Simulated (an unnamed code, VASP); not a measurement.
**One calculation of HfTi3O8, two programs**

INCAR

```
SYSTEM = HfTi3O8
PREC = Accurate ; ENCUT = 600
EDIFF = 1E-6 ; ISMEAR = 0
SIGMA = 0.1 ; LREAL = .FALSE.
LASPH = .TRUE. ; NELM = 200
ALGO = Normal ; ISIF = 2
LWAVE = .FALSE. ; LCHARG = .FALSE.
ISPIN = 2 ; MAGMOM = 0 1 1 1 0 0 0 0 0 0 0 0
LORBIT = 11 ; LMAXMIX = 4
GGA = PE ; NBANDS = 63
GGA_COMPAT = .FALSE.
```

File KPOINTS:

```
Automatic mesh
0
G
  4 4 2
  0 0 0
```

POSCAR

```
HfTi3O8
1.0
    3.7723651200      0.0000000000      0.0000000000
    0.0000000000      3.7723651200      0.0000000000
    0.0000000000      0.0000000000      9.4822406000
Hf Ti O
1 3 8
Direct
    0.5000000000      0.5000000000      0.5000000000
    0.0000000000      0.0000000000      0.0000000000
    0.0000000000      0.5000000000      0.2500000000
    0.5000000000      0.0000000000      0.7500000000
    0.0000000000      0.0000000000      0.2066000000
    0.5000000000      0.5000000000      0.7066000000
    0.0000000000      0.5000000000      0.4566000000
    0.5000000000      0.0000000000      0.9566000000
    0.0000000000      0.5000000000      0.0434000000
    0.5000000000      0.0000000000      0.5434000000
    0.0000000000      0.0000000000      0.7934000000
    0.5000000000      0.5000000000      0.2934000000
```

Input for the unnamed code:

```yaml
crystal:
  lattice:
    - [3.77236512, 0.0, 0.0]
    - [0.0, 3.77236512, 0.0]
    - [0.0, 0.0, 9.4822406]
  atoms:
    - { symbol: Hf, position: [0.5, 0.5, 0.5] }
    - { symbol: Ti, position: [0.0, 0.0, 0.0], spin: 1.0 }
    - { symbol: Ti, position: [0.0, 0.5, 0.25], spin: 1.0 }
    - { symbol: Ti, position: [0.5, 0.0, 0.75], spin: 1.0 }
    - { symbol: O, position: [0.0, 0.0, 0.2066] }
    - { symbol: O, position: [0.5, 0.5, 0.7066] }
    - { symbol: O, position: [0.0, 0.5, 0.4566] }
    - { symbol: O, position: [0.5, 0.0, 0.9566] }
    - { symbol: O, position: [0.0, 0.5, 0.0434] }
    - { symbol: O, position: [0.5, 0.0, 0.5434] }
    - { symbol: O, position: [0.0, 0.0, 0.7934] }
    - { symbol: O, position: [0.5, 0.5, 0.2934] }
basis:
  ecutwfc: 420
kpoints:
  mp_grid: { grid: [4, 4, 2] }
hamiltonian:
  xc: pbe
scf:
  occupations: { method: gaussian, width: 0.1 }
  lower_state_search: "off"
output:
  forces: true
  stress: true
  eigenvalues: true
  populations: true
magnetization:
  spin_polarized: true
```

Alike in both runs: task single point; functional PBE; k mesh 4 × 4 × 2; occupations gaussian, width 0.1 eV; collinear spin.

```csv
,VASP,unnamed code
version,VASP 6.6.1,unnamed code
potentials or method,"VASP PAW PBE potentials, release 64 (Hf_pv, Ti_sv, O)","scalar-relativistic, plane waves, PAW"
plane-wave cutoff (eV),600,420
valence electrons in the cell,94,110
```

```tsv
	VASP	unnamed code	unnamed code less VASP
gap on the k mesh at the Fermi level (eV)	2.16	2.17	+0.010
least direct gap on the mesh (eV)	2.27	2.26	-0.011
pressure (GPa)	24.0	24.5	+0.47
traceless stress, the component that is largest in VASP (GPa)	4.68	4.68	+0.007
rms of the force components (eV/Å)	0.838	0.885	+0.0469
net moment per atom (μB)	0.00	0.00	0.000
```

Atom by atom the forces differ by 0.052 eV/Å (rms over components). The functional is the same, so the differences come from potentials, cutoffs and numerics. VASP's potentials hold 94 valence electrons a cell and the unnamed code's 110, so a difference there can come from the potentials and not from the codes. The unnamed code's warnings: seeded moment not kept.

Spin-orbit coupling is off throughout.

How long it took:

|  | unnamed code | VASP |
| --- | --- | --- |
| wall time | 21 s | not given |
| run on | 4 threads | 1 core |
| processor | Arm Neoverse N1 | virtual AMD Turin |
| launch command | `dft run input.yaml --threads 4 --pin off --max-ram 8192MiB --backend cpu --events-out ev --progress --plain --runs-dir out` | `mpirun -np 1 vasp_std > vasp.out` |

Each run was timed once on a host shared with other jobs, which can slow it. A run may also have computed things that aren't shown. The unnamed code was a development build.
